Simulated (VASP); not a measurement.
HPbNO4:

```
H Pb N O
1.0
     4.92453    0.00000    0.00000
     0.00000    5.59720    0.00000
     0.00000    0.00000    7.24347
H Pb N O
2 2 2 8
Direct
  0.00000 0.50000 0.19317
  0.50000 0.00000 0.80683
  0.50000 0.50000 0.95257
  0.00000 0.00000 0.04743
  0.00000 0.00000 0.63654
  0.50000 0.50000 0.36346
  0.00000 0.50000 0.05860
  0.50000 0.00000 0.94140
  0.00000 0.19569 0.72995
  0.00000 0.80431 0.72995
  0.00000 0.00000 0.46750
  0.50000 0.69569 0.27005
  0.50000 0.30431 0.27005
  0.50000 0.50000 0.53250
```

Base run:

- Program: VASP 6.6.1
- Functional: PBE
- Potentials or basis: VASP PAW PBE potentials, release 64 (H, Pb_d, N, O)
- Cutoff: 520 eV
- k mesh: 8 × 7 × 5
- Occupations: fermi-dirac, width 0.05 eV
- Spin: no spin polarisation

Its results: band gap on the k mesh 2.80 eV (least direct gap 2.89 eV); pressure 0.7 GPa; largest force 0.568 eV/Å.

The run is repeated on the same cell with these changes: functional from PBE to revPBE; k mesh from 8 × 7 × 5 to 6 × 5 × 4. What comes out?

Band gap on the k mesh 2.92 eV (least direct gap 3.03 eV); pressure 2.8 GPa; largest force 0.785 eV/Å.

Several settings changed at once.

Caveats: the standard files for N, O and F lose accuracy on very short bonds; spin-orbit coupling is left out, which moves the levels of the heavy elements; the PAW data sets were made with another functional, which shifts forces and pressure a little (at least some runs).

A k mesh can miss the band edges.

Wall time of the runs with 14 atoms in the input: revPBE single point, 9.3 min on one MPI rank of Intel Xeon Platinum 8175M (Skylake/Cascade Lake); PBE single point, 21 min on one MPI rank of Intel Xeon (Emerald Rapids). Launch command: `mpirun -np 1 vasp_std > vasp.out`. The times give a sense of scale, and aren't a controlled comparison. The hosts were shared with other jobs.
